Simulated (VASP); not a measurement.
Ga4As3P, 8 atoms in the cell. It takes space group P-4m2 (No. 115, tetragonal). Conventional cell: a = 4.036 Å, b = 4.036 Å, c = 11.258 Å, α = 90.00°, β = 90.00°, γ = 90.00°. Within 3.2 Å of Ga (site symmetry 2mm) lie 2 P at 2.42 Å and 2 As at 2.47 Å. Ga (site symmetry 2mm) has 4 As at 2.47 Å within 3.3 Å. P (site symmetry -4m2) has 4 Ga at 2.42 Å within 3.2 Å. Within 3.3 Å of As (site symmetry -4m2) lie 4 Ga at 2.47 Å. Within 3.3 Å of As (site symmetry 2mm) lie 4 Ga at 2.47 Å. 

* Program: VASP 6.6.1
* Task: single point
* Functional: PBE
* Potentials or basis: VASP PAW PBE potentials, release 64 (Ga_d, P, As)
* Cutoff: 520 eV
* k mesh: 4 × 4 × 2
* Occupations: gaussian, width 0.1 eV
* Spin: no spin polarisation
* Dipole correction: no
* Further INCAR settings: ALGO = Normal; EDIFF = 1e-07; NBANDS = 46

Potentials or basis: VASP PAW PBE potentials, release 64 (Ga_d, P, As).

Run with:

```sh
$ cat potpaw_PBE.64/Ga_d/POTCAR potpaw_PBE.64/P/POTCAR potpaw_PBE.64/As/POTCAR > POTCAR
$ mpirun -np 1 vasp_std > vasp.out
```

Hardware: 1 thread of Intel(R) Xeon(R) 6975P-C (Granite Rapids), with other jobs on the host.

**Question.** How long does it take, and how much memory?

**Answer.** Run time: 54 s on 1 thread of Intel(R) Xeon(R) 6975P-C (Granite Rapids) (shared host), peak memory 0.3 GiB. Counts: scf iterations 16, k points 12.
